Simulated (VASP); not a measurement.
# Si16C16F (a cell with a defect) in VASP: further runs, part 2 of 3

VASP 6.6.1. Earlier steps stand in the parts before.

## 3. Single point, PBE

The input, INCAR:

```
SYSTEM = Si16C16F
  PREC = Accurate
  ENCUT = 520
  EDIFF = 1E-6
  ISMEAR = -1
  SIGMA = 0.01
  LREAL = Auto
  LASPH = .TRUE.
  NELM = 120
  ALGO = Normal
  ISIF = 2
  LWAVE = .FALSE.
  LCHARG = .FALSE.
  GGA = PE
  NELECT = 136.0
  NBANDS = 90
  GGA_COMPAT = .FALSE.
```

The input, KPOINTS:

```
Automatic mesh
0
G
  1 1 1
  0 0 0
```

The input, POSCAR:

```
Si16C16F
1.0
   -4.3797050000      4.3797050000     -4.3797050000
    4.3797050000      4.3797050000      4.3797050000
    4.3797050000     -4.3797050000     -4.3797050000
Si C F
16 16 1
Direct
    0.0001919315     -0.0020079822      0.7476328686
    0.0001909770      0.2478719252      0.4977477957
    0.0001939477      0.5003992733      0.2515897569
    0.0001865855      0.7518212662      0.0001536369
    0.2500818223      0.0028080642      0.5025700384
    0.2527130219      0.2505090190      0.2526812974
    0.2516110924      0.5003988767      0.0001620875
    0.2527158403      0.7529269344      0.7502738528
    0.5026029731      0.0028080085      0.2500431942
    0.4977817270      0.2478774232      0.0001609668
    0.4977741332      0.5003983937      0.7476287101
    0.5026011966      0.7502826611      0.5025667688
    0.7476645985     -0.0020092202      0.0001575334
    0.7487714199      0.2489833220      0.7487386944
    0.7476624025      0.5003985964      0.4977441194
    0.7503063817      0.7529249451      0.2526799327
    0.0001853387      0.0031149066      0.0001555444
    0.0001934867      0.2391859496      0.7389422781
    0.0001904946      0.5003984589      0.5028770335
    0.0001954362      0.7616136223      0.2613747877
    0.2501941817      0.0004022732      0.7501619367
    0.2501858871      0.2503904351      0.5001536213
    0.2614124381      0.5003951883      0.2613840083
    0.2614029761      0.7616204112      0.0001563150
    0.4974808742     -0.0023186937      0.4974427638
    0.5001911434      0.2503994203      0.2501585321
    0.5029052581      0.5004028584      0.0001605630
    0.5001877048      0.7503998530      0.7501587273
    0.7501925501      0.0004007129      0.2501584225
    0.7389724252      0.2391818880      0.0001514477
    0.7389642974      0.5004027013      0.7389312309
    0.7501924163      0.7504003993      0.5001553248
    0.0001890130      0.5004004809      0.0001467581
```

Potentials or basis: VASP PAW PBE potentials, release 64 (Si, C, F).

Command:

```
$ cat potpaw_PBE.64/Si/POTCAR potpaw_PBE.64/C/POTCAR potpaw_PBE.64/F/POTCAR > POTCAR
$ mpirun -np 1 vasp_gam > vasp.out
```

OUTCAR:

```text
SYSTEM = Si16C16F
   PREC = Accurate
   ENCUT = 520
   EDIFF = 1E-6
   ISMEAR = -1
   LREAL = Auto
   LASPH = .TRUE.
   NELM = 120
   ISIF = 2
   GGA = PE
   NELECT = 136.0

 ion  position               nearest neighbor table
   1  0.000  0.998  0.748-  18 1.85  21 1.88  32 1.88  17 1.90   5 3.07  16 3.07   8 3.08  10 3.08
                            12 3.08  15 3.08   4 3.09   2 3.10   7 3.11  14 3.11   6 3.13  13 3.13
   2  0.000  0.248  0.498-  18 1.85  29 1.88  22 1.88  19 1.90  16 3.07   5 3.07  11 3.08   9 3.08
                             6 3.08  13 3.08   3 3.09   1 3.10  14 3.11   7 3.11   8 3.13  15 3.13
   3  0.000  0.500  0.252-  19 1.91  33 1.91  20 1.96  23 1.96  30 1.96   8 3.09   2 3.09  15 3.09
                            12 3.11  13 3.11   5 3.11   6 3.11  10 3.11  16 3.11   7 3.11  14 3.11
   4  0.000  0.752  0.000-  17 1.91  33 1.91  24 1.96  20 1.96  31 1.96   6 3.09  13 3.09   1 3.09
                            16 3.11   8 3.11  15 3.11  11 3.11   5 3.11   9 3.11  14 3.11   7 3.11
   5  0.250  0.003  0.503-  20 1.85  22 1.88  21 1.88  25 1.90   1 3.07   2 3.07   8 3.08   6 3.08
                            11 3.08  10 3.08  14 3.09  16 3.10   3 3.11   4 3.11  12 3.13   9 3.13
   6  0.253  0.251  0.253-  23 1.85  22 1.88  26 1.88  17 1.90  11 3.07  15 3.07   2 3.08  10 3.08
                             5 3.08   9 3.08   4 3.09  12 3.10   7 3.11   3 3.11  13 3.13   1 3.13
   7  0.252  0.500  0.000-  27 1.91  33 1.91  18 1.96  23 1.96  24 1.96  10 3.09  16 3.09  11 3.09
                            12 3.11   1 3.11   6 3.11   9 3.11   2 3.11   8 3.11  14 3.11   3 3.11
   8  0.253  0.753  0.750-  24 1.85  28 1.88  21 1.88  19 1.90  13 3.07  10 3.07   5 3.08  11 3.08
                             1 3.08  12 3.08   3 3.09   9 3.10   4 3.11   7 3.11  15 3.13   2 3.13
   9  0.503  0.003  0.250-  24 1.85  29 1.88  26 1.88  25 1.90  13 3.07  10 3.07  16 3.08   2 3.08
[... 18 lines left out ...]
  20  0.000  0.762  0.261-   5 1.85  16 1.85   3 1.96   4 1.96
  21  0.250  0.000  0.750-   8 1.88  10 1.88   1 1.88   5 1.88
  22  0.250  0.250  0.500-   5 1.88   2 1.88   6 1.88  11 1.88
[... 9 lines left out ...]
  32  0.750  0.750  0.500-  15 1.88  16 1.88  12 1.88   1 1.88
  33  0.000  0.500  0.000-  14 1.91   7 1.91   4 1.91   3 1.91

  LATTYP: Found a body centered cubic cell.
 ALAT       =     8.7594100000

  Lattice vectors:

 A1 = (  -4.3797050000,   4.3797050000,  -4.3797050000)
 A2 = (   4.3797050000,   4.3797050000,   4.3797050000)
 A3 = (   4.3797050000,  -4.3797050000,  -4.3797050000)

Analysis of symmetry for initial positions (statically):
=====================================================================
 Subroutine PRICEL returns:
 Original cell was already a primitive cell.

 Routine SETGRP: Setting up the symmetry group for a
 body centered cubic supercell.

 Subroutine GETGRP returns: Found  1 space group operations
 (whereof  1 operations were pure point group operations)
 out of a pool of 48 trial point group operations.

The static configuration has the point symmetry C_1 .

Analysis of symmetry for dynamics (positions and initial velocities):
=====================================================================
 Subroutine PRICEL returns:
 Original cell was already a primitive cell.

 Routine SETGRP: Setting up the symmetry group for a
 body centered cubic supercell.

 Subroutine GETGRP returns: Found  1 space group operations
 (whereof  1 operations were pure point group operations)
 out of a pool of 48 trial point group operations.

The dynamic configuration has the point symmetry C_1 .

 Subroutine INISYM returns: Found  1 space group operations
 (whereof  1 operations are pure point group operations),
 and found     1 'primitive' translations

[... 116 lines left out ...]
   total plane-waves  NPLWV = 175616
   dimension x,y,z NGX =    56 NGY =   56 NGZ =   56
   dimension x,y,z NGXF=   112 NGYF=  112 NGZF=  112
   ions per type =              16  16   1
   NGX,Y,Z   is equivalent  to a cutoff of  12.27, 12.27, 12.27 a.u.
   NGXF,Y,Z  is equivalent  to a cutoff of  24.55, 24.55, 24.55 a.u.
 SYSTEM =  Si16C16F
   PREC   = accura    normal or accurate (medium, high low for compatibility)
   ISTART =      0    job   : 0-new  1-cont  2-samecut
   ICHARG =      2    charge: 1-file 2-atom 10-const
   ISPIN  =      1    spin polarized calculation?
   LNONCOLLINEAR =      F non collinear calculations
   LSORBIT =      F    spin-orbit coupling
   LASPH  =      T    aspherical Exc in radial PAW
   ENCUT  =  520.0 eV  38.22 Ry    6.18 a.u.  14.10 14.10 14.10*2*pi/ulx,y,z
   NELM   =    120;   NELMIN=  2; NELMDL= -5     # of ELM steps
   EDIFF  = 0.1E-05   stopping-criterion for ELM
   LREAL  =      T    real-space projection
   EDIFFG = 0.1E-04   stopping-criterion for IOM
   NSW    =      0    number of steps for IOM
   IBRION =     -1    ionic relax: 0-MD 1-quasi-New 2-CG
   NFREE  =      0    steps in history (QN), initial steepest desc. (CG)
   ISIF   =      2    stress and relaxation
   ISYM   =      2    0-nonsym 1-usesym 2-fastsym
   POTIM  = 0.5000    time-step for ionic-motion
   TEBEG  =    0.0;   TEEND  =   0.0 temperature during run
   PSTRESS=    0.0 pullay stress
   NELECT =     136.0000    total number of electrons
   NUPDOWN=      -1.0000    fix difference up-down
   EMIN   =  10.00;   EMAX   =-10.00  energy-range for DOS
   EFERMI =   0.00;   METHOD = LEGACY
   ISMEAR =    -1;   SIGMA  =   0.01  broadening in eV -4-tet -1-fermi 0-gaus
   EFERMI_NEDOS =   21; number of points for ismear=-14 and -15
   IALGO  =     38    algorithm
   IMIX   =      4    mixing-type and parameters
     AMIX     =   0.40;   BMIX     =  1.00
     AMIX_MAG =   1.60;   BMIX_MAG =  1.00
  volume/ion in A,a.u.               =      10.18        68.72
  Fermi-wavevector in a.u.,A,eV,Ry     =   1.210941  2.288346 19.951282  1.466378
  Thomas-Fermi vector in A             =   2.346472
   LORBIT       =      0    0 simple, 1 ext, 2 COOP (PROOUT), +10 PAW based schemes
   GGA     = PE    functional components
   LHFCALC =     F    Hartree Fock is set to
   AEXX    =    0.0000 exact exchange contribution
   IVDW    =     0    specifies the selected vdW correction
   LEPSILON=     F    determine dielectric tensor
   LRPA    =     F    only Hartree local field effects (RPA)
 non-spin polarized calculation
  energy-cutoff  :      520.00
  volume of cell :      336.04
 maximum number of plane-waves:      4475
   NGX = 29   NGY = 29   NGZ = 29

 number of electron     135.9999989 magnetization

 Free energy of the ion-electron system (eV)
  ---------------------------------------------------
  ext. energy  EPLUGINS =         0.00000000
  ---------------------------------------------------
  free energy    TOTEN  =      -228.46392135 eV

  energy without entropy =     -228.46392135  energy(sigma->0) =     -228.46392135

 E-fermi :   8.5501     XC(G=0): -11.4062

 val. band max:        8.2965745756   @ k =   0.0000   0.0000   0.0000
 cond. band min:       9.4733838000   @ k =   0.0000   0.0000   0.0000
 fundamental gap:      1.1768092244
 Fermi energy:         8.5501227512

 k-point     1 :       0.0000    0.0000    0.0000
  band No.  band energies     occupation
      1     -18.3466      2.00000
      2      -7.0417      2.00000
      3      -4.5044      2.00000
      4      -4.5043      2.00000
      5      -4.5042      2.00000
      6      -4.2911      2.00000
[... 72 lines left out ...]
     79      13.5708      0.00000
     80      13.5708      0.00000
 [bands above 80 left out]

------------------------ aborting loop because EDIFF is reached ----------------------------------------

  FORCE on cell =-STRESS in cart. coord.  units (eV):
  Direction    XX          YY          ZZ          XY          YZ          ZX
  --------------------------------------------------------------------------------------
  -------------------------------------------------------------------------------------
  Total       27.4658917     27.4639994     27.4560381     -0.0026875      0.0046775      0.0031305
  in kB      130.9512706    130.9422486    130.9042908     -0.0128136      0.0223013      0.0149257
  external PRESSURE =     130.9326034 kB  Pullay stress =       0.0000000 kB

 VOLUME and BASIS-vectors are now :
 -----------------------------------------------------------------------------
  energy-cutoff  :      520.00
  volume of cell :      336.04
      direct lattice vectors                 reciprocal lattice vectors
    -4.379705000  4.379705000 -4.379705000     0.000000000  0.114162940 -0.114162940
     4.379705000  4.379705000  4.379705000     0.114162940  0.114162940  0.000000000
     4.379705000 -4.379705000 -4.379705000     0.114162940  0.000000000 -0.114162940

 POSITION                                       TOTAL-FORCE (eV/Angst)
 -----------------------------------------------------------------------------------
      7.64448      1.09734      1.09566         0.006955     -0.000545      0.000378
      3.26476     -1.09355     -1.09522         0.006947     -0.000329     -0.000227
      3.29264      1.09056      1.08886         0.024394     -0.025964     -0.024698
      3.29261      3.29290      3.29127         0.024927      0.024395      0.024759
      1.11812     -1.09353     -3.28409        -0.007151     -0.000762      0.000497
      1.09702      1.09729     -1.11632        -0.000545     -0.000634      0.006289
[... 25 lines left out ...]
      2.19144      4.38162     -2.18962         0.002996      0.003409      0.000464
      2.19142      2.19179      2.19014         0.001936      0.001395     -0.000347
 -----------------------------------------------------------------------------------
    total drift:                                0.006829      0.012179     -0.000223

  FREE ENERGIE OF THE ION-ELECTRON SYSTEM (eV)
  ---------------------------------------------------
  free  energy   TOTEN  =      -228.4639213480 eV

  energy  without entropy=     -228.4639213480  energy(sigma->0) =     -228.46392135
```

Run time: 87 s. Hardware: 1 thread of Intel Xeon (Emerald Rapids), shared host; peak memory 0.4 GiB.

Results:

| Property | Result |
| --- | --- |
| Free energy | -228.4639 eV |
| Largest force | 0.046 eV/Å |

Forces on the atoms (eV/Å):
```
Si   0.007 -0.001  0.000
Si   0.007  0.000  0.000
Si   0.024 -0.026 -0.025
Si   0.025  0.024  0.025
Si  -0.007 -0.001  0.000
Si  -0.001 -0.001  0.006
Si  -0.026  0.025 -0.025
Si   0.000 -0.007  0.000
Si   0.000 -0.007  0.001
Si   0.000  0.007  0.000
Si  -0.001 -0.001 -0.007
Si   0.000  0.000  0.006
Si   0.000  0.007  0.000
Si  -0.027 -0.027  0.027
Si   0.000  0.000 -0.007
Si  -0.007  0.000 -0.001
C   -0.009 -0.008 -0.007
C    0.008 -0.003  0.001
C   -0.008  0.004  0.006
C   -0.003 -0.004  0.000
C    0.003  0.003  0.001
C    0.003  0.004  0.000
C   -0.001  0.000  0.007
C   -0.004 -0.004 -0.001
C    0.004  0.003 -0.007
C    0.003  0.003  0.000
C    0.003 -0.008  0.006
C    0.003  0.004  0.001
C    0.003  0.003  0.001
C   -0.002  0.008  0.000
C   -0.002 -0.002 -0.007
C    0.003  0.003  0.000
F    0.002  0.001  0.000
```

Levels at points of the mesh, in eV from the Fermi level:
```tsv
k point	band 64	band 65	band 66	band 67	band 68	band 69	band 70	band 71	band 72	band 73
(0.00, 0.00, 0.00)	-1.12	-1.12	-0.25	-0.25	-0.25	0.92	0.92	2.02	3.67	3.67
```

Caveat: the k points lie up to 1.01 Å⁻¹ apart, too coarse for converged energies, forces and pressures; the cell carries a net charge on a neutralising background, which shifts energy and pressure; the cell is charged against a uniform background, so pressure and absolute levels hang on convention.

(Part 2 of 3 ends here.)
